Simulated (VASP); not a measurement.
# Ti in VASP: notebook

The runs below take Ti through single point, with r2SCAN.

All numbers are computed with VASP 6.6.1; they aren't measurements. Logs are shortened: lines on timing, memory, paths and dates and some standing lists are left out, and cuts for length are marked.

## Step 1: The cell of the first run

The cell holds a slab with vacuum, 7 atoms: a = 3.252 Å, b = 3.252 Å, c = 24.755 Å, α = 90.00°, β = 90.00°, γ = 90.00°.

## Step 2: Single point, r2SCAN

The input, POSCAR:

```
Ti
1.0
    3.2517897444      0.0000000000      0.0000000000
    0.0000000000      3.2517897444      0.0000000000
    0.0000000000      0.0000000000     24.7553692333
Ti
7
Direct
    0.5000000000      0.5000000000      0.3029645783
    0.0000000000      0.0000000000      0.3686430522
    0.5000000000      0.5000000000      0.4343215261
    0.0000000000      0.0000000000      0.5000000000
    0.5000000000      0.5000000000      0.5656784739
    0.0000000000      0.0000000000      0.6313569478
    0.5000000000      0.5000000000      0.6970354217
```

The input, INCAR.step1:

```
PREC = Accurate
ENCUT = 520
ISMEAR = 0
SIGMA = 0.1
LREAL = False
LASPH = True
NELM = 60
LDIPOL = True
IDIPOL = 3
DIPOL = 0.5 0.5 0.500
NBANDS = 51
GGA = PE
ALGO = Normal
EDIFF = 1E-4
LWAVE = True
LCHARG = False
```

The input, INCAR.step2:

```
PREC = Accurate
ENCUT = 520
EDIFF = 1E-7
ISMEAR = 0
SIGMA = 0.1
LREAL = False
LASPH = True
NELM = 60
ALGO = Normal
ISIF = 2
LWAVE = False
LCHARG = False
LDIPOL = True
IDIPOL = 3
DIPOL = 0.5 0.5 0.500
METAGGA = R2SCAN
LMIXTAU = True
NBANDS = 51
ISTART = 1
```

The input, KPOINTS:

```
Automatic mesh
0
Gamma
  5 5 1
```

Potentials or basis: VASP PAW PBE potentials, release 64 (Ti_sv).

Launch:

```
> cat potpaw_PBE.64/Ti_sv/POTCAR > POTCAR
> cp INCAR.step1 INCAR
> mpirun -np 1 vasp_std > vasp.out
> cp INCAR.step2 INCAR
> mpirun -np 1 vasp_std > vasp.out
```

OUTCAR:

```text
PREC = Accurate
   ENCUT = 520
   EDIFF = 1E-7
   ISMEAR = 0
   LREAL = False
   LASPH = True
   NELM = 60
   ISIF = 2
   METAGGA = R2SCAN
   ISTART = 1

 ion  position               nearest neighbor table
   1  0.500  0.500  0.303-   2 2.82   2 2.82   2 2.82   2 2.82
   2  0.000  0.000  0.369-   1 2.82   3 2.82   1 2.82   3 2.82   1 2.82   3 2.82   1 2.82   3 2.82

   3  0.500  0.500  0.434-   2 2.82   4 2.82   2 2.82   4 2.82   2 2.82   4 2.82   2 2.82   4 2.82

   4  0.000  0.000  0.500-   3 2.82   5 2.82   3 2.82   5 2.82   3 2.82   5 2.82   3 2.82   5 2.82

   5  0.500  0.500  0.566-   4 2.82   6 2.82   4 2.82   6 2.82   4 2.82   6 2.82   4 2.82   6 2.82

   6  0.000  0.000  0.631-   5 2.82   7 2.82   5 2.82   7 2.82   5 2.82   7 2.82   5 2.82   7 2.82

   7  0.500  0.500  0.697-   6 2.82   6 2.82   6 2.82   6 2.82

  LATTYP: Found a simple tetragonal cell.
 ALAT       =     3.2517897444
 C/A-ratio  =     7.6128443655

  Lattice vectors:

 A1 = (   3.2517897444,   0.0000000000,   0.0000000000)
 A2 = (   0.0000000000,   3.2517897444,   0.0000000000)
 A3 = (   0.0000000000,   0.0000000000,  24.7553692333)

Analysis of symmetry for initial positions (statically):
=====================================================================
 Subroutine PRICEL returns:
 Original cell was already a primitive cell.

 Routine SETGRP: Setting up the symmetry group for a
 simple tetragonal supercell.

 Subroutine GETGRP returns: Found 16 space group operations
 (whereof 16 operations were pure point group operations)
 out of a pool of 16 trial point group operations.

The static configuration has the point symmetry D_4h.

Analysis of symmetry for dynamics (positions and initial velocities):
=====================================================================
 Subroutine PRICEL returns:
 Original cell was already a primitive cell.

 Routine SETGRP: Setting up the symmetry group for a
 simple tetragonal supercell.

 Subroutine GETGRP returns: Found 16 space group operations
 (whereof 16 operations were pure point group operations)
 out of a pool of 16 trial point group operations.

The dynamic configuration has the point symmetry D_4h.

 Subroutine INISYM returns: Found 16 space group operations
 (whereof 16 operations are pure point group operations),
 and found     1 'primitive' translations

----------------------------------------------------------------------------------------

                                     Primitive cell

  volume of cell :     261.7667

  direct lattice vectors                    reciprocal lattice vectors
     3.251789744  0.000000000  0.000000000     0.307522958  0.000000000  0.000000000
     0.000000000  3.251789744  0.000000000     0.000000000  0.307522958  0.000000000
     0.000000000  0.000000000 24.755369233     0.000000000  0.000000000  0.040395277

  length of vectors
     3.251789744  3.251789744 24.755369233     0.307522958  0.307522958  0.040395277

  position of ions in fractional coordinates (direct lattice)
     0.500000000  0.500000000  0.302964578
     0.000000000  0.000000000  0.368643052
     0.500000000  0.500000000  0.434321526
     0.000000000  0.000000000  0.500000000
     0.500000000  0.500000000  0.565678474
     0.000000000  0.000000000  0.631356948
     0.500000000  0.500000000  0.697035422

  ion indices of the primitive-cell ions
   primitive index   ion index
                 1           1
                 2           2
                 3           3
                 4           4
                 5           5
                 6           6
                 7           7

----------------------------------------------------------------------------------------

 KPOINTS: Automatic mesh

Automatic generation of k-mesh.
 Grid dimensions read from file:
 generate k-points for:    5    5    1

 Generating k-lattice:

  Cartesian coordinates                     Fractional coordinates (reciprocal lattice)
     0.061504592  0.000000000  0.000000000     0.200000000  0.000000000  0.000000000
     0.000000000  0.061504592  0.000000000     0.000000000  0.200000000  0.000000000
     0.000000000  0.000000000  0.040395277     0.000000000  0.000000000  1.000000000

  Length of vectors
     0.061504592  0.061504592  0.040395277

  Shift w.r.t. Gamma in fractional coordinates (k-lattice)
     0.000000000  0.000000000  0.000000000

 Subroutine IBZKPT returns following result:
 ===========================================

 Found      6 irreducible k-points:

 Following reciprocal coordinates:
            Coordinates               Weight
  0.000000  0.000000  0.000000      1.000000
  0.200000  0.000000  0.000000      4.000000
  0.400000  0.000000  0.000000      4.000000
  0.200000  0.200000  0.000000      4.000000
  0.400000  0.200000  0.000000      8.000000
  0.400000  0.400000  0.000000      4.000000
   k-points           NKPTS =      6   k-points in BZ     NKDIM =      6   number of bands    NBANDS=     51
   number of dos      NEDOS =    301   number of ions     NIONS =      7
   total plane-waves  NPLWV = 110592
   dimension x,y,z NGX =    24 NGY =   24 NGZ =  192
   dimension x,y,z NGXF=    48 NGYF=   48 NGZF=  384
   ions per type =               7
   NGX,Y,Z   is equivalent  to a cutoff of  12.27, 12.27, 12.89 a.u.
   NGXF,Y,Z  is equivalent  to a cutoff of  24.54, 24.54, 25.79 a.u.
 SYSTEM =  unknown system
   PREC   = accura    normal or accurate (medium, high low for compatibility)
   ISTART =      1    job   : 0-new  1-cont  2-samecut
   ICHARG =      0    charge: 1-file 2-atom 10-const
   ISPIN  =      1    spin polarized calculation?
   LNONCOLLINEAR =      F non collinear calculations
   LSORBIT =      F    spin-orbit coupling
   LASPH  =      T    aspherical Exc in radial PAW
   ENCUT  =  520.0 eV  38.22 Ry    6.18 a.u.   6.05  6.05 46.03*2*pi/ulx,y,z
   NELM   =     60;   NELMIN=  2; NELMDL=  0     # of ELM steps
   EDIFF  = 0.1E-06   stopping-criterion for ELM
   LREAL  =      F    real-space projection
   EDIFFG = 0.1E-05   stopping-criterion for IOM
   NSW    =      0    number of steps for IOM
   IBRION =     -1    ionic relax: 0-MD 1-quasi-New 2-CG
   NFREE  =      0    steps in history (QN), initial steepest desc. (CG)
   ISIF   =      2    stress and relaxation
   ISYM   =      2    0-nonsym 1-usesym 2-fastsym
   POTIM  = 0.5000    time-step for ionic-motion
   TEBEG  =    0.0;   TEEND  =   0.0 temperature during run
   PSTRESS=    0.0 pullay stress
   NELECT =      84.0000    total number of electrons
   NUPDOWN=      -1.0000    fix difference up-down
   EMIN   =  10.00;   EMAX   =-10.00  energy-range for DOS
   EFERMI =   0.00;   METHOD = LEGACY
   ISMEAR =     0;   SIGMA  =   0.10  broadening in eV -4-tet -1-fermi 0-gaus
   EFERMI_NEDOS =   21; number of points for ismear=-14 and -15
   IALGO  =     38    algorithm
   IMIX   =      4    mixing-type and parameters
     AMIX     =   0.40;   BMIX     =  1.00
     AMIX_MAG =   1.60;   BMIX_MAG =  1.00
  volume/ion in A,a.u.               =      37.40       252.36
  Fermi-wavevector in a.u.,A,eV,Ry     =   1.120804  2.118013 17.091672  1.256202
  Thomas-Fermi vector in A             =   2.257453
   LORBIT       =      0    0 simple, 1 ext, 2 COOP (PROOUT), +10 PAW based schemes
   METAGGA = R2SCAN    functional components
   LHFCALC =     F    Hartree Fock is set to
   AEXX    =    0.0000 exact exchange contribution
   IVDW    =     0    specifies the selected vdW correction
   LEPSILON=     F    determine dielectric tensor
   LRPA    =     F    only Hartree local field effects (RPA)
 non-spin polarized calculation
 Gauss-broadening in eV      SIGMA  =   0.10
  energy-cutoff  :      520.00
  volume of cell :      261.77
 maximum number of plane-waves:      7100
   NGX = 13   NGY = 13   NGZ = 93

 dipolmoment           0.000000      0.000000     -0.000000 electrons x Angstroem

 number of electron      84.0000026 magnetization

 dipolmoment           0.000000      0.000000      0.000000 electrons x Angstroem

 Free energy of the ion-electron system (eV)
  ---------------------------------------------------
  ext. energy  EPLUGINS =         0.00000000
  ---------------------------------------------------
  free energy    TOTEN  =       -87.40645574 eV

  energy without entropy =      -87.30481452  energy(sigma->0) =      -87.35563513

 E-fermi :   2.1605     XC(G=0):  -6.5833

 val. band max:        2.1598079041   @ k =   0.4000   0.0000   0.0000
 cond. band min:       2.1686986478   @ k =   0.4000   0.2000   0.0000
 fundamental gap:      0.0088907437
 Fermi energy:         2.1605039807

 k-point     1 :       0.0000    0.0000    0.0000
  band No.  band energies     occupation
      1     -57.3090      2.00000
      2     -57.3090      2.00000
      3     -56.6981      2.00000
      4     -56.6592      2.00000
      5     -56.5928      2.00000
      6     -56.5384      2.00000
[... 43 lines left out ...]
     50       3.5419      0.00000
     51       3.5423      0.00000

 k-point     2 :       0.2000    0.0000    0.0000
  band No.  band energies     occupation
      1     -57.3036      2.00000
      2     -57.3036      2.00000
      3     -56.6753      2.00000
      4     -56.6451      2.00000
      5     -56.5900      2.00000
      6     -56.5464      2.00000
[... 43 lines left out ...]
     50       3.4355      0.00000
     51       3.4388      0.00000

 k-point     3 :       0.4000    0.0000    0.0000
  band No.  band energies     occupation
      1     -57.2947      2.00000
      2     -57.2947      2.00000
      3     -56.6208      2.00000
      4     -56.6122      2.00000
      5     -56.5856      2.00000
      6     -56.5696      2.00000
[... 43 lines left out ...]
     50       3.5971      0.00000
     51       3.6416      0.00000

 k-point     4 :       0.2000    0.2000    0.0000
  band No.  band energies     occupation
      1     -57.2987      2.00000
      2     -57.2987      2.00000
      3     -56.6562      2.00000
      4     -56.6329      2.00000
      5     -56.5869      2.00000
      6     -56.5520      2.00000
[... 43 lines left out ...]
     50       3.2173      0.00000
     51       3.3205      0.00000

 k-point     5 :       0.4000    0.2000    0.0000
  band No.  band energies     occupation
      1     -57.2909      2.00000
      2     -57.2909      2.00000
      3     -56.6117      2.00000
      4     -56.6054      2.00000
      5     -56.5818      2.00000
      6     -56.5687      2.00000
[... 43 lines left out ...]
     50       3.2380      0.00000
     51       3.2519      0.00000

 k-point     6 :       0.4000    0.4000    0.0000
  band No.  band energies     occupation
      1     -57.2846      2.00000
      2     -57.2846      2.00000
      3     -56.5944      2.00000
      4     -56.5928      2.00000
      5     -56.5758      2.00000
      6     -56.5688      2.00000
[... 43 lines left out ...]
     50       3.6434      0.00000
     51       3.7033      0.00000

------------------------ aborting loop because EDIFF is reached ----------------------------------------

 vacuum level on the upper side and lower side of the slab       (xc-potential included)         0.017         0.017

  FORCE on cell =-STRESS in cart. coord.  units (eV):
  Direction    XX          YY          ZZ          XY          YZ          ZX
  --------------------------------------------------------------------------------------
  -------------------------------------------------------------------------------------
  Total       -4.8608921     -4.8608921     -1.8598655      0.0000000      0.0000000     -0.0000000
  in kB      -29.7517312    -29.7517312    -11.3835519      0.0000000      0.0000000     -0.0000000
  external PRESSURE =     -23.6290048 kB  Pullay stress =       0.0000000 kB

 VOLUME and BASIS-vectors are now :
 -----------------------------------------------------------------------------
  energy-cutoff  :      520.00
  volume of cell :      261.77
      direct lattice vectors                 reciprocal lattice vectors
     3.251789744  0.000000000  0.000000000     0.307522958  0.000000000  0.000000000
     0.000000000  3.251789744  0.000000000     0.000000000  0.307522958  0.000000000
     0.000000000  0.000000000 24.755369233     0.000000000  0.000000000  0.040395277

 POSITION                                       TOTAL-FORCE (eV/Angst)
 -----------------------------------------------------------------------------------
      1.62589      1.62589      7.50000         0.000000     -0.000000      0.498311
      0.00000      0.00000      9.12589         0.000000     -0.000000     -0.492257
      1.62589      1.62589     10.75179         0.000000     -0.000000      0.037144
      0.00000      0.00000     12.37768         0.000000     -0.000000     -0.000000
      1.62589      1.62589     14.00358         0.000000      0.000000     -0.037144
      0.00000      0.00000     15.62947         0.000000      0.000000      0.492257
      1.62589      1.62589     17.25537        -0.000000     -0.000000     -0.498311
 -----------------------------------------------------------------------------------
    total drift:                                0.000000     -0.000000      0.000000

  FREE ENERGIE OF THE ION-ELECTRON SYSTEM (eV)
  ---------------------------------------------------
  free  energy   TOTEN  =       -87.4064557433 eV

  energy  without entropy=      -87.3048145157  energy(sigma->0) =      -87.35563513

 vacuum level on the upper side and lower side of the slab         5.448         5.448
```

Run time: 35 min. Hardware: 1 thread of Intel Xeon 8259CL, shared host; peak memory 0.4 GiB.

What came out:

```yaml
Free_energy: -87.4065 eV
Largest_force: 0.498 eV/Å
Band_gap_on_the_k_mesh: zero (bands 42 and 43 overlap by 1.30 eV)
```

Forces on the atoms (eV/Å):
```
Ti   0.000  0.000  0.498
Ti   0.000  0.000 -0.492
Ti   0.000  0.000  0.037
Ti   0.000  0.000  0.000
Ti   0.000  0.000 -0.037
Ti   0.000  0.000  0.492
Ti   0.000  0.000 -0.498
```

Caveat: the k points lie up to 0.39 Å⁻¹ apart, too coarse for converged energies and pressures of a metal; the PAW data sets were made with another functional, which shifts forces and pressure a little.

## Step 3: Single point, r2SCAN

This run uses another cell than the first one.

The input, POSCAR:

```
Ti
1.0
    3.2517897444      0.0000000000      0.0000000000
    0.0000000000      3.2517897444      0.0000000000
    0.0000000000      0.0000000000     17.7553692333
Ti
7
Direct
    0.5000000000      0.5000000000      0.2252839661
    0.0000000000      0.0000000000      0.3168559774
    0.5000000000      0.5000000000      0.4084279887
    0.0000000000      0.0000000000      0.5000000000
    0.5000000000      0.5000000000      0.5915720113
    0.0000000000      0.0000000000      0.6831440226
    0.5000000000      0.5000000000      0.7747160339
```

Changes to INCAR.step1 since step 2:

```diff
@@ -6,6 +6,3 @@
 LASPH = True
-NELM = 60
-LDIPOL = True
-IDIPOL = 3
-DIPOL = 0.5 0.5 0.500
+NELM = 100
 NBANDS = 51
```

The input, INCAR.step2:

```
PREC = Accurate
ENCUT = 520
EDIFF = 1E-6
ISMEAR = 0
SIGMA = 0.1
LREAL = False
LASPH = True
NELM = 100
ALGO = Normal
ISIF = 2
LWAVE = False
LCHARG = False
METAGGA = R2SCAN
LMIXTAU = True
NBANDS = 51
ISTART = 1
```

The input, KPOINTS:

```
regular mesh
0
Gamma
  11 11 1
```

Potentials or basis: VASP PAW PBE potentials, release 64 (Ti_sv).

Launch:

```
> cat potpaw_PBE.64/Ti_sv/POTCAR > POTCAR
> cp INCAR.step1 INCAR
> mpirun -np 1 vasp_std > vasp.out
> cp INCAR.step2 INCAR
> mpirun -np 1 vasp_std > vasp.out
```

It took 29 min on 1 thread of Intel Xeon 8259CL, shared host; peak memory 0.38 GiB.

Results (log left out):

- Free energy: -87.4600 eV
- Largest force: 0.456 eV/Å
- Band gap on the k mesh: zero (bands 42 and 43 overlap by 1.39 eV)

Forces on the atoms (eV/Å):
```
Ti   0.000  0.000  0.456
Ti   0.000  0.000 -0.440
Ti   0.000  0.000 -0.003
Ti   0.000  0.000  0.000
Ti   0.000  0.000  0.003
Ti   0.000  0.000  0.440
Ti   0.000  0.000 -0.456
```

Levels at points of the mesh, in eV from the Fermi level:
```csv
k point,band 38,band 39,band 40,band 41,band 42,band 43,band 44,band 45
"(0.00, 0.00, 0.00)",-1.03,-0.13,0.11,0.39,0.95,1.01,1.01,1.04
```

Caveat: there is no dipole correction, which matters where the two faces differ; the PAW data sets were made with another functional, which shifts forces and pressure a little.
